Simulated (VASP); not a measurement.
# Al3Ru2 (P1) in VASP: single point with PBEsol

Aim: the single point of Al3Ru2 with PBEsol.

All numbers are computed with VASP 6.6.1; they aren't measurements. Logs are shortened: lines on timing, memory, paths and dates and some standing lists are left out, and cuts for length are marked.

## 1. The cell of the first run

The typed cell holds 5 atoms: a = 7.434 Å, b = 7.338 Å, c = 7.377 Å, α = 155.51°, β = 156.36°, γ = 34.01°.

## 2. Single point, PBEsol (atoms moved at random and the cell strained at random)

Input file INCAR:

```
PREC     = Accurate       # precision mode
ENCUT    = 520            # plane-wave cutoff, eV
EDIFF    = 1E-6           # SCF threshold, eV
ISMEAR   = 0              # smearing method
SIGMA    = 0.1            # smearing width, eV
LREAL    = False          # projectors in reciprocal space
LASPH    = True           # aspherical terms in the spheres
NELM     = 60             # most SCF steps
ALGO     = Fast           # electronic algorithm
ISIF     = 2              # what is computed and relaxed
LWAVE    = False          # write WAVECAR
LCHARG   = False          # write CHGCAR
GGA      = PS             # functional
NBANDS   = 26             # bands
```

Input file KPOINTS:

```
Automatic mesh
0
Gamma
  10 10 12
```

Input file POSCAR:

```
Al3Ru2
1.0
   -1.5846213069      1.5873752600      7.0880715461
    1.5142696885     -1.4235815344      7.0376275691
    1.6072217161      1.4461819435     -7.0527840329
Al Ru
3 2
Direct
   -0.0326538363      0.0178433993     -0.0249130608
    0.8638062220      0.7529634263      0.0016917134
    0.2031287585      0.1825306051      0.0003583631
    0.6469758986      0.5900457088      0.0291984464
    0.3592498203      0.3750955108     -0.0424644107
```

Potentials or basis: VASP PAW PBE potentials, release 64 (Al, Ru_pv).

Command:

```console
$ cat potpaw_PBE.64/Al/POTCAR potpaw_PBE.64/Ru_pv/POTCAR > POTCAR
$ mpirun -np 1 vasp_std > vasp.out
```

OUTCAR:

```text
PREC = Accurate
   ENCUT = 520
   EDIFF = 1E-6
   ISMEAR = 0
   LREAL = False
   LASPH = True
   NELM = 60
   ISIF = 2
   GGA = PS

 ion  position               nearest neighbor table
   1  0.967  0.018  0.975-   4 2.36   4 2.51   3 2.66   5 2.69   5 2.70   4 2.72   5 2.75   5 2.79
                             4 2.80   2 2.80
   2  0.864  0.753  0.002-   5 2.23   5 2.42   3 2.52   5 2.55   5 2.66   3 2.73   3 2.75   1 2.80
                             4 2.88   3 2.89
   3  0.203  0.183  0.000-   4 2.46   4 2.48   2 2.52   4 2.54   4 2.57   1 2.66   2 2.73   2 2.75
                             5 2.77   2 2.89
   4  0.647  0.590  0.029-   1 2.36   3 2.46   3 2.48   1 2.51   3 2.54   3 2.57   1 2.72   1 2.80
                             2 2.88   5 3.06
   5  0.359  0.375  0.958-   2 2.23   2 2.42   2 2.55   2 2.66   1 2.69   1 2.70   1 2.75   3 2.77
                             1 2.79   4 3.06

  LATTYP: Found a triclinic cell.
 ALAT       =     8.6325482877
 B/A-ratio  =     0.3514427624
 C/A-ratio  =     0.3616093314
 COS(alpha) =     0.0146319611
 COS(beta)  =     0.1805396969
 COS(gamma) =     0.5487817018

  Lattice vectors:

 A1 = (  -1.5594705069,  -4.6435328726,  -7.1082025955)
 A2 = (  -0.0226004092,  -3.0335572035,  -0.0352875132)
 A3 = (  -3.1214914046,  -0.0226004091,   0.0151564638)

Analysis of symmetry for initial positions (statically):
=====================================================================
 Subroutine PRICEL returns:
 Original cell was already a primitive cell.

 Routine SETGRP: Setting up the symmetry group for a
 triclinic supercell.

 Subroutine GETGRP returns: Found  1 space group operations
 (whereof  1 operations were pure point group operations)
 out of a pool of  2 trial point group operations.

The static configuration has the point symmetry C_1 .

Analysis of symmetry for dynamics (positions and initial velocities):
=====================================================================
 Subroutine PRICEL returns:
 Original cell was already a primitive cell.

 Routine SETGRP: Setting up the symmetry group for a
 triclinic supercell.

 Subroutine GETGRP returns: Found  1 space group operations
 (whereof  1 operations were pure point group operations)
 out of a pool of  2 trial point group operations.

The dynamic configuration has the point symmetry C_1 .

 Subroutine INISYM returns: Found  1 space group operations
 (whereof  1 operations are pure point group operations),
 and found     1 'primitive' translations

[... 96 lines left out ...]
   LSORBIT =      F    spin-orbit coupling
   LASPH  =      T    aspherical Exc in radial PAW
   ENCUT  =  520.0 eV  38.22 Ry    6.18 a.u.  13.82 13.64 13.72*2*pi/ulx,y,z
   NELM   =     60;   NELMIN=  2; NELMDL= -5     # of ELM steps
   EDIFF  = 0.1E-05   stopping-criterion for ELM
   LREAL  =      F    real-space projection
   EDIFFG = 0.1E-04   stopping-criterion for IOM
   NSW    =      0    number of steps for IOM
   IBRION =     -1    ionic relax: 0-MD 1-quasi-New 2-CG
   NFREE  =      0    steps in history (QN), initial steepest desc. (CG)
   ISIF   =      2    stress and relaxation
   ISYM   =      2    0-nonsym 1-usesym 2-fastsym
   POTIM  = 0.5000    time-step for ionic-motion
   TEBEG  =    0.0;   TEEND  =   0.0 temperature during run
   PSTRESS=    0.0 pullay stress
   NELECT =      37.0000    total number of electrons
   NUPDOWN=      -1.0000    fix difference up-down
   EMIN   =  10.00;   EMAX   =-10.00  energy-range for DOS
   EFERMI =   0.00;   METHOD = LEGACY
   ISMEAR =     0;   SIGMA  =   0.10  broadening in eV -4-tet -1-fermi 0-gaus
   EFERMI_NEDOS =   21; number of points for ismear=-14 and -15
   IALGO  =     68    algorithm
   IMIX   =      4    mixing-type and parameters
     AMIX     =   0.40;   BMIX     =  1.00
     AMIX_MAG =   1.60;   BMIX_MAG =  1.00
  volume/ion in A,a.u.               =      13.37        90.25
  Fermi-wavevector in a.u.,A,eV,Ry     =   1.344028  2.539844 24.577712  1.806411
  Thomas-Fermi vector in A             =   2.472054
   LORBIT       =      0    0 simple, 1 ext, 2 COOP (PROOUT), +10 PAW based schemes
   GGA     = PS    functional components
   LHFCALC =     F    Hartree Fock is set to
   AEXX    =    0.0000 exact exchange contribution
   IVDW    =     0    specifies the selected vdW correction
   LEPSILON=     F    determine dielectric tensor
   LRPA    =     F    only Hartree local field effects (RPA)
 non-spin polarized calculation
 RMM-DIIS sequential band-by-band and
 Gauss-broadening in eV      SIGMA  =   0.10
  energy-cutoff  :      520.00
  volume of cell :       66.87
 maximum number of plane-waves:      1823
   NGX = 27   NGY = 27   NGZ = 27

 number of electron      37.0000001 magnetization

 Free energy of the ion-electron system (eV)
  ---------------------------------------------------
  ext. energy  EPLUGINS =         0.00000000
  ---------------------------------------------------
  free energy    TOTEN  =       -35.26713848 eV

  energy without entropy =      -35.26062117  energy(sigma->0) =      -35.26387983

 E-fermi :  10.5429     XC(G=0): -12.3296

 val. band max:       10.5425068119   @ k =   0.4000   0.5000  -0.0000
 cond. band min:      10.5449934653   @ k =   0.5000   0.3000   0.3333
 fundamental gap:      0.0024866534
 Fermi energy:        10.5428620123

 k-point     1 :       0.0000    0.0000    0.0000
  band No.  band energies     occupation
      1     -31.4547      2.00000
      2     -31.3997      2.00000
      3     -31.3538      2.00000
      4     -31.3212      2.00000
      5     -31.2491      2.00000
      6     -31.1766      2.00000
[... 685 lines left out ...]
     25      16.6273      0.00000
     26      17.8626      0.00000

 [... further k-points ...]
[... 5 lines left out ...]
  --------------------------------------------------------------------------------------
  -------------------------------------------------------------------------------------
  Total        1.7359574      3.1319920      3.5258805     -2.3272915      0.4670550      0.2351834
  in kB       41.5956802     75.0463937     84.4844465    -55.7647746     11.1912132      5.6352841
  external PRESSURE =      67.0421735 kB  Pullay stress =       0.0000000 kB

 VOLUME and BASIS-vectors are now :
 -----------------------------------------------------------------------------
  energy-cutoff  :      520.00
  volume of cell :       66.87
      direct lattice vectors                 reciprocal lattice vectors
    -1.584621307  1.587375260  7.088071546    -0.002056023  0.328882307  0.066969181
     1.514269688 -1.423581534  7.037627569     0.320734759 -0.003232026  0.072427820
     1.607221716  1.446181944 -7.052784033     0.317979189  0.327302739 -0.002211557

 POSITION                                       TOTAL-FORCE (eV/Angst)
 -----------------------------------------------------------------------------------
      0.06132      2.92029      0.10512        -0.766337      1.268041     -1.647856
     -0.22590      0.30173     11.40987         1.809197     -2.432661     -1.043424
     -0.04491      0.06311      2.72185        -0.484251      0.784741      0.357649
     -0.08480      0.22924      8.53240         0.484225     -1.583604      0.549382
      1.53769      1.42106     -1.56712        -1.042834      1.963484      1.784249
 -----------------------------------------------------------------------------------
    total drift:                                0.000125     -0.000146     -0.000261

  FREE ENERGIE OF THE ION-ELECTRON SYSTEM (eV)
  ---------------------------------------------------
  free  energy   TOTEN  =       -35.2671384836 eV

  energy  without entropy=      -35.2606211666  energy(sigma->0) =      -35.26387983
```

stdout:

```text
POSCAR found type information on POSCAR AlRu
 POSCAR found :  2 types and       5 ions
 scaLAPACK will be used
 -----------------------------------------------------------------------------
|                                                                             |
|                                                                             |
|     You enforced a specific xc type in the INCAR file but a different       |
|     I HOPE YOU KNOW WHAT YOU ARE DOING!                                     |
|                                                                             |
 -----------------------------------------------------------------------------

 LDA part: xc-table for (Slater+PW92), standard interpolation
 POSCAR, INCAR and KPOINTS ok, starting setup
 FFT: planning ... GRIDC
 FFT: planning ... GRID_SOFT
 FFT: planning ... GRID
 WAVECAR not read
 entering main loop
```

Wall time 64 min (1 thread of Intel Xeon Platinum 8488C (Sapphire Rapids), shared host); peak memory 1.1 GiB.

Results:

| Quantity | Value |
| --- | --- |
| Free energy | -35.2671 eV |
| Pressure | 6.7 GPa |
| Largest force | 3.206 eV/Å |

Forces on the atoms (eV/Å):
```
Al  -0.766  1.268 -1.648
Al   1.809 -2.433 -1.043
Al  -0.484  0.785  0.358
Ru   0.484 -1.584  0.549
Ru  -1.043  1.963  1.784
```

Stress tensor (GPa, compression positive):
```
 4.16 -5.58  0.56
-5.58  7.50  1.12
 0.56  1.12  8.45
```

Levels at points of the mesh, in eV from the Fermi level:
| k point | band 17 | band 18 | band 19 | band 20 | band 21 | band 22 |
| --- | --- | --- | --- | --- | --- | --- |
| (0.00, 0.00, 0.00) | -0.81 | -0.38 | -0.13 | 3.31 | 4.95 | 5.27 |
| (0.50, 0.00, 0.00) | -1.31 | -1.16 | -0.56 | 1.45 | 1.82 | 4.39 |
| (0.00, 0.50, 0.00) | -1.50 | -0.95 | -0.35 | 1.06 | 1.29 | 4.20 |
| (0.50, 0.50, 0.00) | 0.48 | 0.59 | 0.93 | 1.08 | 2.09 | 2.15 |
| (0.00, 0.00, 0.50) | 0.41 | 0.63 | 0.93 | 1.08 | 1.80 | 2.15 |
| (0.50, 0.00, 0.50) | -1.53 | -0.93 | -0.35 | 1.06 | 1.30 | 3.94 |
| (0.00, 0.50, 0.50) | -1.57 | -1.25 | -0.62 | 1.35 | 1.82 | 4.25 |
| (0.50, 0.50, 0.50) | -0.49 | -0.37 | -0.11 | 2.29 | 3.97 | 4.93 |

Caveat: the cell differs from its parent crystal (atoms moved at random and the cell strained at random); the PAW data sets were made with another functional, which shifts forces and pressure a little.
